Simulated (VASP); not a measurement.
A run of VASP 6.6.1 is set up as follows.

The input INCAR:

```
SYSTEM = O
PREC = Accurate
ENCUT = 1000
EDIFF = 1E-6
ISMEAR = -1
SIGMA = 0.01
LREAL = .False.
LASPH = .True.
NELM = 200
ALGO = Normal
ISIF = 2
LWAVE = .False.
LCHARG = .False.
ISPIN = 2
MAGMOM = 1 1
LORBIT = 11
GGA = B5
ALDAX = 1.0
AGGAX = 1.0
AGGAC = 1.0
ALDAC = 0.0
NBANDS = 17
GGA_COMPAT = .False.
NELMDL = -8
```

File KPOINTS:

```
regular mesh
0
Gamma
  1 1 1
  0 0 0
```

File POSCAR:

```
O
1.0
   12.0000000000      0.0000000000      0.0000000000
    0.0000000000     12.3000000000      0.0000000000
    0.0000000000      0.0000000000     12.6000000000
O
2
Direct
    0.5000000000      0.5000000000      0.4513891672
    0.5000000000      0.5000000000      0.5486108328
```

Potentials or basis: VASP PAW PBE potentials, release 64 (O_h).

Command:

```sh
$ cat potpaw_PBE.64/O_h/POTCAR > POTCAR
$ mpirun -np 1 vasp_gam > vasp.out
```

(1) Estimate the site moments.

(2) Estimate the largest force.

(3) What does it give for the gap between the frontier levels?

## Answers

(1) O +0.63 μB.

(2) 0.335 eV/Å.

(3) 2.30 eV.

Caveat: the PAW data sets were made with another functional, which shifts forces and pressure a little.

Run time: the BLYP single point behind this (2 atoms in its input) took 18 min of wall time on one MPI rank of Intel Xeon Platinum 8488C (Sapphire Rapids). The host was shared with other jobs, which can slow a run.
